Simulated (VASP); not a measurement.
# NaCl (Fm-3m) in VASP: a series of runs, part 2 of 2

VASP 6.6.1.

## (3) Single point, PBEsol (strained)

INCAR reads:

```
ALGO     = Normal         # electronic algorithm
EDIFF    = 1E-6           # SCF threshold, eV
ENCUT    = 500            # plane-wave cutoff, eV
GGA      = PS             # functional
GGA_COMPAT= False        
ISIF     = 2              # what is computed and relaxed
ISMEAR   = 0              # smearing method
LASPH    = True           # aspherical terms in the spheres
LCHARG   = True           # write CHGCAR
LELF     = True           # ELF
LREAL    = False          # projectors in reciprocal space
LVHAR    = True         
LWAVE    = False          # write WAVECAR
NBANDS   = 14             # bands
NELM     = 120            # most SCF steps
PREC     = Accurate       # precision mode
SIGMA    = 0.02           # smearing width, eV
```

KPOINTS reads:

```
k-points
0
Gamma
  8 8 8
```

POSCAR reads:

```
NaCl
1.0
    0.0000000000      2.8018750375      2.8018750375
    2.8018750375      0.0000000000      2.8018750375
    2.8018750375      2.8018750375      0.0000000000
Na Cl
1 1
Direct
    0.0000000000      0.0000000000      0.0000000000
    0.5000000000      0.5000000000      0.5000000000
```

Potentials or basis: VASP PAW PBE potentials, release 64 (Na_pv, Cl).

Command:

```
$ cat potpaw_PBE.64/Na_pv/POTCAR potpaw_PBE.64/Cl/POTCAR > POTCAR
$ mpirun -np 1 vasp_std > vasp.out
```

OUTCAR:

```text
EDIFF = 1E-6
   ENCUT = 500
   GGA = PS
   ISIF = 2
   ISMEAR = 0
   LASPH = True
   LREAL = False
   NELM = 120
   PREC = Accurate

 ion  position               nearest neighbor table
   1  0.000  0.000  0.000-
   2  0.500  0.500  0.500-

  LATTYP: Found a face centered cubic cell.
 ALAT       =     5.6037500750

  Lattice vectors:

 A1 = (   0.0000000000,   2.8018750375,   2.8018750375)
 A2 = (   2.8018750375,   0.0000000000,   2.8018750375)
 A3 = (   2.8018750375,   2.8018750375,   0.0000000000)

Analysis of symmetry for initial positions (statically):
=====================================================================
 Subroutine PRICEL returns:
 Original cell was already a primitive cell.

 Routine SETGRP: Setting up the symmetry group for a
 face centered cubic supercell.

 Subroutine GETGRP returns: Found 48 space group operations
 (whereof 48 operations were pure point group operations)
 out of a pool of 48 trial point group operations.

The static configuration has the point symmetry O_h .

Analysis of symmetry for dynamics (positions and initial velocities):
=====================================================================
 Subroutine PRICEL returns:
 Original cell was already a primitive cell.

 Routine SETGRP: Setting up the symmetry group for a
 face centered cubic supercell.

 Subroutine GETGRP returns: Found 48 space group operations
 (whereof 48 operations were pure point group operations)
 out of a pool of 48 trial point group operations.

The dynamic configuration has the point symmetry O_h .

 Subroutine INISYM returns: Found 48 space group operations
 (whereof 48 operations are pure point group operations),
 and found     1 'primitive' translations

----------------------------------------------------------------------------------------

                                     Primitive cell

  volume of cell :      43.9923

[... 112 lines left out ...]
   LORBIT       =      0    0 simple, 1 ext, 2 COOP (PROOUT), +10 PAW based schemes
   GGA     = PS    functional components
   LHFCALC =     F    Hartree Fock is set to
   AEXX    =    0.0000 exact exchange contribution
   IVDW    =     0    specifies the selected vdW correction
   LEPSILON=     F    determine dielectric tensor
   LRPA    =     F    only Hartree local field effects (RPA)
 non-spin polarized calculation
 Gauss-broadening in eV      SIGMA  =   0.02
  energy-cutoff  :      500.00
  volume of cell :       43.99
 maximum number of plane-waves:      1139
 NGX is ok and might be reduce to    30

 number of electron      14.0000004 magnetization

 Free energy of the ion-electron system (eV)
  ---------------------------------------------------
  ext. energy  EPLUGINS =         0.00000000
  ---------------------------------------------------
  free energy    TOTEN  =        -6.99821965 eV

  energy without entropy =       -6.99821965  energy(sigma->0) =       -6.99821965

 E-fermi :  -0.5710     XC(G=0):  -8.4192

 val. band max:       -0.6721964993   @ k =   0.0000   0.0000   0.0000
 cond. band min:       4.3305669977   @ k =   0.0000   0.0000   0.0000
 fundamental gap:      5.0027634970
 Fermi energy:        -0.5710351863

 k-point     1 :       0.0000    0.0000    0.0000
  band No.  band energies     occupation
      1     -21.2879      2.00000
      2     -21.2879      2.00000
      3     -21.2879      2.00000
      4     -13.3616      2.00000
      5      -0.6722      2.00000
      6      -0.6722      2.00000
      7      -0.6722      2.00000
      8       4.3306      0.00000
      9      10.3435      0.00000
     10      10.3435      0.00000
     11      10.3435      0.00000
     12      12.5898      0.00000
     13      12.5898      0.00000
     14      13.9948      0.00000
[... 377 lines left out ...]
      1     -21.3148      2.00000
      2     -21.2971      2.00000
      3     -21.2928      2.00000
      4     -12.9610      2.00000
      5      -2.4173      2.00000
      6      -1.4828      2.00000
      7      -1.1084      2.00000
      8       7.5223      0.00000
      9       8.8653      0.00000
     10       9.5016      0.00000
     11      11.0217      0.00000
     12      13.6495      0.00000
     13      14.9637      0.00000
     14      16.0450      0.00000

 [... further k-points ...]
[... 5 lines left out ...]
  --------------------------------------------------------------------------------------
  -------------------------------------------------------------------------------------
  Total       -0.0074919     -0.0074919     -0.0074919     -0.0000000      0.0000000      0.0000000
  in kB       -0.2728501     -0.2728501     -0.2728501     -0.0000000      0.0000000      0.0000000
  external PRESSURE =      -0.2728501 kB  Pullay stress =       0.0000000 kB

 VOLUME and BASIS-vectors are now :
 -----------------------------------------------------------------------------
  energy-cutoff  :      500.00
  volume of cell :       43.99
      direct lattice vectors                 reciprocal lattice vectors
     0.000000000  2.801875037  2.801875037    -0.178451927  0.178451927  0.178451927
     2.801875037  0.000000000  2.801875037     0.178451927 -0.178451927  0.178451927
     2.801875037  2.801875037  0.000000000     0.178451927  0.178451927 -0.178451927

 POSITION                                       TOTAL-FORCE (eV/Angst)
 -----------------------------------------------------------------------------------
      0.00000      0.00000      0.00000         0.000000      0.000000      0.000000
      2.80188      2.80188      2.80188        -0.000000     -0.000000     -0.000000
 -----------------------------------------------------------------------------------
    total drift:                               -0.000000      0.000000      0.000000

  FREE ENERGIE OF THE ION-ELECTRON SYSTEM (eV)
  ---------------------------------------------------
  free  energy   TOTEN  =        -6.9982196483 eV

  energy  without entropy=       -6.9982196483  energy(sigma->0) =       -6.99821965
```

OSZICAR:

```text
N       E                     dE             d eps       ncg     rms          rms(c)
DAV:   1     0.993154070822E+02    0.99315E+02   -0.69419E+03   830   0.964E+02
DAV:   2     0.700443514917E+00   -0.98615E+02   -0.90927E+02   890   0.280E+02
DAV:   3    -0.702817582112E+01   -0.77286E+01   -0.76828E+01  1040   0.710E+01
DAV:   4    -0.715721417614E+01   -0.12904E+00   -0.12899E+00   950   0.986E+00
DAV:   5    -0.716005297006E+01   -0.28388E-02   -0.28387E-02  1050   0.147E+00    0.192E+00
DAV:   6    -0.700536837374E+01    0.15468E+00   -0.25014E-01   998   0.350E+00    0.137E+00
DAV:   7    -0.699484228013E+01    0.10526E-01   -0.61523E-02  1108   0.163E+00    0.931E-01
DAV:   8    -0.699829763566E+01   -0.34554E-02   -0.75726E-03   896   0.794E-01    0.284E-01
DAV:   9    -0.699819107166E+01    0.10656E-03   -0.19910E-04  1034   0.107E-01    0.172E-01
DAV:  10    -0.699822884960E+01   -0.37778E-04   -0.26270E-04   920   0.104E-01    0.545E-02
DAV:  11    -0.699822032754E+01    0.85221E-05   -0.16907E-05  1064   0.317E-02    0.174E-02
DAV:  12    -0.699821964828E+01    0.67926E-06   -0.28831E-06   926   0.111E-02
   1 F= -.69982196E+01 E0= -.69982196E+01  d E =-.512014E-15
```

stdout:

```text
POSCAR found type information on POSCAR NaCl
 POSCAR found :  2 types and       2 ions
 scaLAPACK will be used
 -----------------------------------------------------------------------------
|                                                                             |
|                                                                             |
|     You enforced a specific xc type in the INCAR file but a different       |
|     I HOPE YOU KNOW WHAT YOU ARE DOING!                                     |
|                                                                             |
 -----------------------------------------------------------------------------

 LDA part: xc-table for (Slater+PW92), standard interpolation
 POSCAR, INCAR and KPOINTS ok, starting setup
 FFT: planning ... GRIDC
 FFT: planning ... GRID_SOFT
 FFT: planning ... GRID
 WAVECAR not read
 entering main loop
```

Wall time 21 s (1 thread of Intel Xeon Platinum 8375C at 2.90GHz (Ice Lake), shared host); peak memory 0.16 GiB.

Results:

```yaml
Free_energy: -6.9982 eV
Pressure: 0.0 GPa
Band_gap_on_the_k_mesh: 5.00 eV
```

Caveat: the cell differs from its parent crystal (strained); the PAW data sets were made with another functional, which shifts forces and pressure a little.

## (4) Single point, RPBE

This run uses another cell than the first one, of 22.00 Å³/atom.

INCAR reads:

```
SYSTEM = NaCl
ALGO = Normal
EDIFF = 1E-6
ENCUT = 500
GGA = RP
GGA_COMPAT = .FALSE.
ISIF = 2
ISMEAR = 0
LASPH = .TRUE.
LCHARG = .FALSE.
LREAL = .FALSE.
LWAVE = .FALSE.
NBANDS = 14
NELM = 120
PREC = Accurate
SIGMA = 0.02
```

KPOINTS reads:

```
k-points
0
G
  8 8 8
  0 0 0
```

POSCAR is that of step 3.

Potentials or basis: VASP PAW PBE potentials, release 64 (Na_pv, Cl).

Command:

```
$ cat potpaw_PBE.64/Na_pv/POTCAR potpaw_PBE.64/Cl/POTCAR > POTCAR
$ mpirun -np 1 vasp_std > vasp.out
```

OUTCAR:

```text
SYSTEM = NaCl
   EDIFF = 1E-6
   ENCUT = 500
   GGA = RP
   ISIF = 2
   ISMEAR = 0
   LASPH = .TRUE.
   LREAL = .FALSE.
   NELM = 120
   PREC = Accurate

 ion  position               nearest neighbor table
   1  0.000  0.000  0.000-
   2  0.500  0.500  0.500-

  LATTYP: Found a face centered cubic cell.
 ALAT       =     5.6037500750

  Lattice vectors:

 A1 = (   0.0000000000,   2.8018750375,   2.8018750375)
 A2 = (   2.8018750375,   0.0000000000,   2.8018750375)
 A3 = (   2.8018750375,   2.8018750375,   0.0000000000)
[... 583 lines left out ...]
      8       8.1561      0.00000
      9       9.3651      0.00000
     10      10.1039      0.00000
     11      11.5071      0.00000
     12      14.1523      0.00000
     13      15.4432      0.00000
     14      16.3179      0.00000

 [... further k-points ...]
[... 5 lines left out ...]
  --------------------------------------------------------------------------------------
  -------------------------------------------------------------------------------------
  Total        0.8772622      0.8772622      0.8772622      0.0000000     -0.0000000      0.0000000
  in kB       31.9494739     31.9494739     31.9494739      0.0000000     -0.0000000      0.0000000
  external PRESSURE =      31.9494739 kB  Pullay stress =       0.0000000 kB

 VOLUME and BASIS-vectors are now :
 -----------------------------------------------------------------------------
  energy-cutoff  :      500.00
  volume of cell :       43.99
      direct lattice vectors                 reciprocal lattice vectors
     0.000000000  2.801875037  2.801875037    -0.178451927  0.178451927  0.178451927
     2.801875037  0.000000000  2.801875037     0.178451927 -0.178451927  0.178451927
     2.801875037  2.801875037  0.000000000     0.178451927  0.178451927 -0.178451927

 POSITION                                       TOTAL-FORCE (eV/Angst)
 -----------------------------------------------------------------------------------
      0.00000      0.00000      0.00000         0.000000     -0.000000     -0.000000
      2.80188      2.80188      2.80188        -0.000000      0.000000      0.000000
 -----------------------------------------------------------------------------------
    total drift:                               -0.000000      0.000000      0.000000

  FREE ENERGIE OF THE ION-ELECTRON SYSTEM (eV)
  ---------------------------------------------------
  free  energy   TOTEN  =        -6.4089705584 eV

  energy  without entropy=       -6.4089705584  energy(sigma->0) =       -6.40897056
```

stdout:

```text
POSCAR found type information on POSCAR NaCl
 POSCAR found :  2 types and       2 ions
 scaLAPACK will be used
 -----------------------------------------------------------------------------
|                                                                             |
|                                                                             |
|     You enforced a specific xc type in the INCAR file but a different       |
|     I HOPE YOU KNOW WHAT YOU ARE DOING!                                     |
|                                                                             |
 -----------------------------------------------------------------------------

 LDA part: xc-table for (Slater+PW92), standard interpolation
 POSCAR, INCAR and KPOINTS ok, starting setup
 FFT: planning ... GRIDC
 FFT: planning ... GRID_SOFT
 FFT: planning ... GRID
 WAVECAR not read
 entering main loop
```

Wall time 22 s (1 thread of Intel Xeon Platinum 8375C at 2.90GHz (Ice Lake), shared host); peak memory 0.16 GiB.

Results:

```
Free energy            : -6.4090 eV
Pressure               : 3.2 GPa
Band gap on the k mesh : 5.51 eV
```

Caveat: the cell stands under pressure; the PAW data sets were made with another functional, which shifts forces and pressure a little.

## (5) Summary

```csv
level,cell,gap on the mesh (eV),pressure (GPa)
PBEsol,"a = 3.875 Å, angles 60.0°, 2 atoms",5.27,2.0
PBEsol,"a = 3.962 Å, angles 60.0°, 2 atoms",5.00,0.0
RPBE,"a = 3.962 Å, angles 60.0°, 2 atoms",5.51,3.2
```

Alike in all rows: task single point; potentials or basis VASP PAW PBE potentials, release 64 (Na_pv, Cl); no spin polarisation; k mesh 8 × 8 × 8; cutoff (eV) 500; smearing gaussian 0.02 eV.

Caveats: the PAW data sets were made with another functional, which shifts forces and pressure a little; the cell stands under pressure (at least some runs).

Absolute energies hang on the potentials; compare differences alone.
